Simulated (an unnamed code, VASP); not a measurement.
**One calculation of Hf2TaN2, two programs**

Contents of INCAR:

```
ALGO = Normal ; EDIFF = 1E-6
ENCUT = 520 ; GGA = PE
ISIF = 2 ; ISMEAR = 0
LASPH = T ; LCHARG = F
LREAL = F ; LWAVE = F
NBANDS = 28 ; NELM = 80
PREC = Accurate ; SIGMA = 0.1
```

File KPOINTS:

```
k-points
0
Gamma
  6 6 6
```

File POSCAR:

```
Hf2TaN2
1.0
    2.1010188100      1.2130237800      5.1802643900
   -2.1010188100      1.2130237800      5.1802643900
    0.0000000000     -2.4260475500      5.1802643900
Hf Ta N
2 1 2
Direct
    0.5851254700      0.5851254700      0.5851254700
    0.4148745300      0.4148745300      0.4148745300
    0.0000000000      0.0000000000      0.0000000000
    0.7023445700      0.7023445700      0.7023445700
    0.2976554300      0.2976554300      0.2976554300
```

Input for the unnamed code:

```yaml
crystal:
  lattice:
    - [2.10101881, 1.21302378, 5.18026439]
    - [-2.10101881, 1.21302378, 5.18026439]
    - [0.0, -2.42604755, 5.18026439]
  atoms:
    - { symbol: Hf, position: [0.58512547, 0.58512547, 0.58512547] }
    - { symbol: Hf, position: [0.41487453, 0.41487453, 0.41487453] }
    - { symbol: Ta, position: [0.0, 0.0, 0.0] }
    - { symbol: "N", position: [0.70234457, 0.70234457, 0.70234457] }
    - { symbol: "N", position: [0.29765543, 0.29765543, 0.29765543] }
basis:
  ecutwfc: 420
kpoints:
  mp_grid: { grid: [6, 6, 6] }
hamiltonian:
  xc: pbe
scf:
  occupations: { method: gaussian, width: 0.1 }
  lower_state_search: "off"
output:
  forces: true
  stress: true
  eigenvalues: true
```

Alike in both runs: task single point; functional PBE; k mesh 6 × 6 × 6; occupations gaussian, width 0.1 eV; no spin polarisation.

|  | VASP | unnamed code |
| --- | --- | --- |
| version | VASP 6.6.1 | unnamed code |
| potentials or method | VASP PAW PBE potentials, release 64 (Hf_pv, Ta_pv, N) | scalar-relativistic, plane waves, PAW |
| plane-wave cutoff (eV) | 520 | 420 |
| valence electrons in the cell | 41 | 75 |

|  | VASP | unnamed code | unnamed code less VASP |
| --- | --- | --- | --- |
| gap on the k mesh at the Fermi level (eV) | none | none | - |
| pressure (GPa) | 16.2 | 16.8 | +0.63 |
| traceless stress, the component that is largest in VASP (GPa) | 49.49 | 48.82 | -0.675 |
| rms of the force components (eV/Å) | 2.314 | 2.307 | -0.0071 |

Atom by atom the forces differ by 0.036 eV/Å (rms over components). A gap of «none» marks a metal or a gap that the smearing closes. VASP's potentials hold 41 valence electrons a cell and the unnamed code's 75, so a difference there can come from the potentials and not from the codes.

Neither program's run includes spin-orbit coupling.

Cost of the runs:

- unnamed code: 10 s of wall time on 1 thread of an Intel Xeon at 2.5 GHz (Skylake/Cascade Lake), started by `dft run input.yaml --threads 1 --pin off --max-ram 2560MiB --backend cpu --events-out ev --progress --plain --runs-dir out`.

Each time is that of a single run on a host shared with other jobs, which can slow it. A run may also have computed things that aren't shown. The unnamed code was a development build.
